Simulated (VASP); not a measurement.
# Si16C (a cell with a defect) in VASP: further runs

Runs on Si16C (a cell with a defect). Level: PBE. Tasks: single point, molecular dynamics.

Everything below comes from runs of VASP 6.6.1. Logs are shortened: lines on timing, memory, paths and dates and some standing lists are left out, and cuts for length are marked.

**1. The cell of the first run**

The cell holds a defect, 17 atoms: a = 7.679 Å, b = 7.679 Å, c = 7.679 Å, α = 60.00°, β = 60.00°, γ = 60.00°.

**2. Single point, PBE, collinear spin**

Contents of INCAR:

```
ALGO = Normal ; EDIFF = 1E-6
ENCUT = 520 ; GGA = PE
GGA_COMPAT = F ; ISIF = 2
ISMEAR = -1 ; ISPIN = 2
LASPH = T ; LCHARG = F
LORBIT = 11 ; LREAL = F
LWAVE = F ; MAGMOM = 0 0 0 0 0 0 0 0 0 0 0 0 0 0 0 0 1
NBANDS = 52 ; NELM = 200
PREC = Accurate ; SIGMA = 0.02
```

Contents of KPOINTS:

```
k-points
0
Gamma
  2 2 2
```

Contents of POSCAR:

```
Si16C
1.0
    0.0000000000      5.4300000000      5.4300000000
    5.4300000000      0.0000000000      5.4300000000
    5.4300000000      5.4300000000      0.0000000000
Si C
16 1
Direct
   -0.0152772767      0.0206636452      0.0213301161
    0.0969223178      0.1512307841      0.1528587557
   -0.0226432135     -0.0011424221      0.5460694514
    0.1094914297      0.1326969622      0.6478636165
   -0.0225860677      0.5459229405     -0.0010532419
    0.1094320637      0.6472612858      0.1332257913
   -0.0270067302      0.4970161467      0.4975769463
    0.1951392976      0.5578286043      0.5593894903
    0.4709704567      0.0202524818      0.0209113030
    0.6108983040      0.1372591939      0.1379666829
    0.4826885325      0.0162429846      0.5113935939
    0.6092311684      0.1271738326      0.6474552594
    0.4827253480      0.5107253453      0.0168028301
    0.6093641481      0.6468607322      0.1276507820
    0.5445619587      0.4896000383      0.4901188297
    0.6037804686      0.6432485967      0.6437676164
    1.0457037943      0.7207212478      0.7207874768
```

Potentials or basis: VASP PAW PBE potentials, release 64 (Si, C).

Command:

```console
> cat potpaw_PBE.64/Si/POTCAR potpaw_PBE.64/C/POTCAR > POTCAR
> mpirun -np 1 vasp_std > vasp.out
```

OUTCAR:

```text
EDIFF = 1E-6
   ENCUT = 520
   GGA = PE
   ISIF = 2
   ISMEAR = -1
   ISPIN = 2
   LASPH = T
   LORBIT = 11
   LREAL = F
   NELM = 200
   PREC = Accurate

 ion  position               nearest neighbor table
   1  0.985  0.021  0.021-   6 2.34   4 2.34  10 2.35   2 2.35
   2  0.097  0.151  0.153-   9 2.35   1 2.35   3 2.47   5 2.48
   3  0.977  0.999  0.546-  17 1.83   4 2.31  12 2.31   2 2.47   8 2.90
   4  0.109  0.133  0.648-   7 2.30   3 2.31  11 2.34   1 2.34
   5  0.977  0.546  0.999-  17 1.83   6 2.31  14 2.31   2 2.48   8 2.90
   6  0.109  0.647  0.133-   7 2.30   5 2.31  13 2.34   1 2.34
   7  0.973  0.497  0.498-   8 2.28   4 2.30   6 2.30  16 2.34
   8  0.195  0.558  0.559-  17 1.76   7 2.28  15 2.28   5 2.90   3 2.90
   9  0.471  0.020  0.021-  14 2.34  12 2.34   2 2.35  10 2.35
  10  0.611  0.137  0.138-  11 2.34  13 2.34   1 2.35   9 2.35
  11  0.483  0.016  0.511-  16 2.34   4 2.34  10 2.34  12 2.34
  12  0.609  0.127  0.647-  15 2.30   3 2.31  11 2.34   9 2.34
  13  0.483  0.511  0.017-  16 2.34  10 2.34   6 2.34  14 2.34
  14  0.609  0.647  0.128-  15 2.30   5 2.31   9 2.34  13 2.34
  15  0.545  0.490  0.490-   8 2.28  12 2.30  14 2.30  16 2.34
  16  0.604  0.643  0.644-   7 2.34  15 2.34  11 2.34  13 2.34
  17  0.046  0.721  0.721-   8 1.76   3 1.83   5 1.83

  LATTYP: Found a face centered cubic cell.
 ALAT       =    10.8600000000

  Lattice vectors:

 A1 = (   0.0000000000,   5.4300000000,   5.4300000000)
 A2 = (   5.4300000000,   0.0000000000,   5.4300000000)
 A3 = (   5.4300000000,   5.4300000000,   0.0000000000)

Analysis of symmetry for initial positions (statically):
=====================================================================
 Subroutine PRICEL returns:
 Original cell was already a primitive cell.

 Routine SETGRP: Setting up the symmetry group for a
 face centered cubic supercell.

 Subroutine GETGRP returns: Found  1 space group operations
 (whereof  1 operations were pure point group operations)
 out of a pool of 48 trial point group operations.

The static configuration has the point symmetry C_1 .

Analysis of symmetry for dynamics (positions and initial velocities):
=====================================================================
 Subroutine PRICEL returns:
 Original cell was already a primitive cell.

 Routine SETGRP: Setting up the symmetry group for a
 face centered cubic supercell.

 Subroutine GETGRP returns: Found  1 space group operations
 (whereof  1 operations were pure point group operations)
 out of a pool of 48 trial point group operations.

The dynamic configuration has the point symmetry C_1 .

Analysis of structural, dynamic, and magnetic symmetry:
=====================================================================
 Subroutine PRICEL returns:
 Original cell was already a primitive cell.

 Routine SETGRP: Setting up the symmetry group for a
 face centered cubic supercell.

 Subroutine GETGRP returns: Found  1 space group operations
 (whereof  1 operations were pure point group operations)
 out of a pool of 48 trial point group operations.

The overall configuration has the point symmetry C_1 .

 Subroutine INISYM returns: Found  1 space group operations
 (whereof  1 operations are pure point group operations),
 and found     1 'primitive' translations

----------------------------------------------------------------------------------------

                                     Primitive cell

  volume of cell :     320.2060

  direct lattice vectors                    reciprocal lattice vectors
     0.000000000  5.430000000  5.430000000    -0.092081031  0.092081031  0.092081031
     5.430000000  0.000000000  5.430000000     0.092081031 -0.092081031  0.092081031
     5.430000000  5.430000000  0.000000000     0.092081031  0.092081031 -0.092081031

  length of vectors
     7.679179644  7.679179644  7.679179644     0.159489025  0.159489025  0.159489025

  position of ions in fractional coordinates (direct lattice)
     0.984722723  0.020663645  0.021330116
     0.096922318  0.151230784  0.152858756
     0.977356787  0.998857578  0.546069451
     0.109491430  0.132696962  0.647863616
     0.977413932  0.545922940  0.998946758
     0.109432064  0.647261286  0.133225791
[... 9 lines left out ...]
     0.603780469  0.643248597  0.643767616
     0.045703794  0.720721248  0.720787477

  ion indices of the primitive-cell ions
   primitive index   ion index
                 1           1
                 2           2
                 3           3
                 4           4
                 5           5
                 6           6
[... 9 lines left out ...]
                16          16
                17          17

----------------------------------------------------------------------------------------

 KPOINTS: k-points

Automatic generation of k-mesh.
 Grid dimensions read from file:
 generate k-points for:    2    2    2

 Generating k-lattice:

  Cartesian coordinates                     Fractional coordinates (reciprocal lattice)
    -0.046040516  0.046040516  0.046040516     0.500000000  0.000000000  0.000000000
     0.046040516 -0.046040516  0.046040516     0.000000000  0.500000000  0.000000000
     0.046040516  0.046040516 -0.046040516     0.000000000  0.000000000  0.500000000

  Length of vectors
     0.079744512  0.079744512  0.079744512

  Shift w.r.t. Gamma in fractional coordinates (k-lattice)
     0.000000000  0.000000000  0.000000000

 Subroutine IBZKPT returns following result:
 ===========================================

 Found      8 irreducible k-points:

 Following reciprocal coordinates:
            Coordinates               Weight
  0.000000  0.000000  0.000000      1.000000
  0.500000  0.000000  0.000000      1.000000
  0.000000  0.500000  0.000000      1.000000
  0.000000  0.000000  0.500000      1.000000
  0.500000  0.500000  0.500000      1.000000
  0.500000  0.500000  0.000000      1.000000
  0.000000  0.500000  0.500000      1.000000
  0.500000  0.000000  0.500000      1.000000
   k-points           NKPTS =      8   k-points in BZ     NKDIM =      8   number of bands    NBANDS=     52
   number of dos      NEDOS =    301   number of ions     NIONS =     17
   total plane-waves  NPLWV = 216000
   dimension x,y,z NGX =    60 NGY =   60 NGZ =   60
   dimension x,y,z NGXF=   120 NGYF=  120 NGZF=  120
   ions per type =              16   1
   NGX,Y,Z   is equivalent  to a cutoff of  12.99, 12.99, 12.99 a.u.
   NGXF,Y,Z  is equivalent  to a cutoff of  25.98, 25.98, 25.98 a.u.
 SYSTEM =  unknown system
   PREC   = accura    normal or accurate (medium, high low for compatibility)
   ISTART =      0    job   : 0-new  1-cont  2-samecut
   ICHARG =      2    charge: 1-file 2-atom 10-const
   ISPIN  =      2    spin polarized calculation?
   LNONCOLLINEAR =      F non collinear calculations
   LSORBIT =      F    spin-orbit coupling
   LASPH  =      T    aspherical Exc in radial PAW
   ENCUT  =  520.0 eV  38.22 Ry    6.18 a.u.  14.28 14.28 14.28*2*pi/ulx,y,z
   NELM   =    200;   NELMIN=  2; NELMDL= -5     # of ELM steps
   EDIFF  = 0.1E-05   stopping-criterion for ELM
   LREAL  =      F    real-space projection
   EDIFFG = 0.1E-04   stopping-criterion for IOM
   NSW    =      0    number of steps for IOM
   IBRION =     -1    ionic relax: 0-MD 1-quasi-New 2-CG
   NFREE  =      0    steps in history (QN), initial steepest desc. (CG)
   ISIF   =      2    stress and relaxation
   ISYM   =      2    0-nonsym 1-usesym 2-fastsym
   POTIM  = 0.5000    time-step for ionic-motion
   TEBEG  =    0.0;   TEEND  =   0.0 temperature during run
   PSTRESS=    0.0 pullay stress
   NELECT =      68.0000    total number of electrons
   NUPDOWN=      -1.0000    fix difference up-down
   EMIN   =  10.00;   EMAX   =-10.00  energy-range for DOS
   EFERMI =   0.00;   METHOD = LEGACY
   ISMEAR =    -1;   SIGMA  =   0.02  broadening in eV -4-tet -1-fermi 0-gaus
   EFERMI_NEDOS =   21; number of points for ismear=-14 and -15
   IALGO  =     38    algorithm
   IMIX   =      4    mixing-type and parameters
     AMIX     =   0.40;   BMIX     =  1.00
     AMIX_MAG =   1.60;   BMIX_MAG =  1.00
  volume/ion in A,a.u.               =      18.84       127.11
  Fermi-wavevector in a.u.,A,eV,Ry     =   0.976715  1.845724 12.979587  0.953973
  Thomas-Fermi vector in A             =   2.107356
   LORBIT       =     11    0 simple, 1 ext, 2 COOP (PROOUT), +10 PAW based schemes
   GGA     = PE    functional components
   LHFCALC =     F    Hartree Fock is set to
   AEXX    =    0.0000 exact exchange contribution
   IVDW    =     0    specifies the selected vdW correction
   LEPSILON=     F    determine dielectric tensor
   LRPA    =     F    only Hartree local field effects (RPA)
 spin polarized calculation
  energy-cutoff  :      520.00
  volume of cell :      320.21
 maximum number of plane-waves:      8646
 NGX is ok and might be reduce to    60

 number of electron      68.0000000 magnetization       0.2464832

 Free energy of the ion-electron system (eV)
  ---------------------------------------------------
  ext. energy  EPLUGINS =         0.00000000
  ---------------------------------------------------
  free energy    TOTEN  =       -91.10852095 eV

  energy without entropy =      -91.10351246  energy(sigma->0) =      -91.10601671

 E-fermi :   6.4054     XC(G=0):  -9.5547

 val. band max:        6.4038014913   @ k =   0.0000   0.0000   0.5000
 cond. band min:       6.4096595810   @ k =   0.0000   0.5000   0.0000
 fundamental gap:      0.0058580897
 Fermi energy:         6.4054046843

 spin component 1

 k-point     1 :       0.0000    0.0000    0.0000
  band No.  band energies     occupation
      1      -7.0213      1.00000
      2      -5.3391      1.00000
      3      -3.8435      1.00000
      4      -3.8210      1.00000
      5      -3.7905      1.00000
      6      -2.9443      1.00000
[... 38 lines left out ...]
     45       8.3974      0.00000
     46       8.4497      0.00000
[... 301 lines left out ...]
      5      -4.1477      1.00000
      6      -3.9049      1.00000
[... 38 lines left out ...]
     45      10.0942      0.00000
     46      10.1201      0.00000
 Fermi energy:         6.4054046843

 spin component 2

 k-point     1 :       0.0000    0.0000    0.0000
  band No.  band energies     occupation
      1      -6.9573      1.00000
      2      -5.3059      1.00000
      3      -3.8302      1.00000
      4      -3.8088      1.00000
      5      -3.7812      1.00000
      6      -2.9284      1.00000
[... 38 lines left out ...]
     45       8.4076      0.00000
     46       8.4534      0.00000
[... 301 lines left out ...]
      5      -4.1381      1.00000
      6      -3.8962      1.00000
[... 38 lines left out ...]
     45      10.1133      0.00000
     46      10.1302      0.00000
 [bands above 46 left out]

------------------------ aborting loop because EDIFF is reached ----------------------------------------

  FORCE on cell =-STRESS in cart. coord.  units (eV):
  Direction    XX          YY          ZZ          XY          YZ          ZX
  --------------------------------------------------------------------------------------
  -------------------------------------------------------------------------------------
  Total       13.8930205      6.6269238      6.6240539     -0.1220338      2.7311109     -0.1336991
  in kB       69.5148796     33.1583627     33.1440029     -0.6106065     13.6653399     -0.6689746
  external PRESSURE =      45.2724150 kB  Pullay stress =       0.0000000 kB

 VOLUME and BASIS-vectors are now :
 -----------------------------------------------------------------------------
  energy-cutoff  :      520.00
  volume of cell :      320.21
      direct lattice vectors                 reciprocal lattice vectors
     0.000000000  5.430000000  5.430000000    -0.092081031  0.092081031  0.092081031
     5.430000000  0.000000000  5.430000000     0.092081031 -0.092081031  0.092081031
     5.430000000  5.430000000  0.000000000     0.092081031  0.092081031 -0.092081031

 POSITION                                       TOTAL-FORCE (eV/Angst)
 -----------------------------------------------------------------------------------
      0.22803      5.46287      5.45925        -0.004537     -0.001691     -0.005704
      1.65121      1.35631      1.34747        -0.007783     -0.027946      0.037116
      8.38895      8.27220     10.73084         0.016522      0.048673     -0.029270
      4.23844      4.11244      1.31508        -0.005925     -0.007777     -0.000827
      8.38864     10.73164      8.27172         0.003519      0.000195      0.014969
      4.23804      1.31763      4.10884        -0.010050      0.005794     -0.006180
[... 9 lines left out ...]
      6.98850      6.77419      6.77137        -0.007049      0.000903     -0.003888
      7.82739      4.16205      4.16169         0.013308      0.002828      0.004459
 -----------------------------------------------------------------------------------
    total drift:                               -0.000143     -0.000021     -0.000022

  FREE ENERGIE OF THE ION-ELECTRON SYSTEM (eV)
  ---------------------------------------------------
  free  energy   TOTEN  =       -91.1085209519 eV

  energy  without entropy=      -91.1035124584  energy(sigma->0) =      -91.10601671

 total charge

# of ion       s       p       d       tot
------------------------------------------
    1        0.738   0.959   0.000   1.697
    2        0.749   0.905   0.000   1.654
    3        0.746   0.931   0.000   1.677
    4        0.752   0.957   0.000   1.709
    5        0.746   0.930   0.000   1.676
    6        0.751   0.958   0.000   1.709
[... 9 lines left out ...]
   16        0.742   0.953   0.000   1.696
   17        0.882   1.608   0.000   2.490
--------------------------------------------------
tot         12.873  16.818   0.000  29.692

 magnetization (x)

# of ion       s       p       d       tot
------------------------------------------
    1        0.000   0.000   0.000   0.000
    2        0.001   0.000   0.000   0.001
    3        0.001   0.001   0.000   0.002
    4        0.001   0.003   0.000   0.004
    5        0.001   0.001   0.000   0.002
    6        0.001   0.003   0.000   0.004
[... 9 lines left out ...]
   16       -0.000   0.002   0.000   0.002
   17        0.004   0.059   0.000   0.063
--------------------------------------------------
tot          0.013   0.093   0.000   0.106
```

Run time: 15 min. Hardware: 1 thread of Oxide Virtual Turin-like, shared host; peak memory 0.71 GiB.

Results:

| Quantity | Value |
| --- | --- |
| Free energy | -91.1085 eV |
| Pressure | 4.5 GPa |
| Largest force | 0.059 eV/Å |
| Net moment | 0.25 μB per cell |
| Site moments | Si +0.00, +0.01, -0.00 (each value once); C +0.06 μB |
| Valence electrons inside the program's atomic spheres | Si 1.70, 1.65, 1.68, 1.71, 1.73, 1.72 (each value once); C 2.49 |

Forces on the atoms (eV/Å):
```
Si  -0.005 -0.002 -0.006
Si  -0.008 -0.028  0.037
Si   0.017  0.049 -0.029
Si  -0.006 -0.008 -0.001
Si   0.004  0.000  0.015
Si  -0.010  0.006 -0.006
Si  -0.003 -0.002 -0.001
Si  -0.021 -0.012 -0.003
Si   0.002  0.004 -0.001
Si   0.000 -0.003  0.001
Si   0.006  0.006 -0.003
Si   0.003  0.000  0.002
Si   0.014 -0.004  0.008
Si  -0.002  0.001 -0.004
Si   0.003 -0.011 -0.009
Si  -0.007  0.001 -0.004
C    0.013  0.003  0.004
```

Caveat: the k points lie up to 0.50 Å⁻¹ apart.

(Part 1 of 2 ends here.)
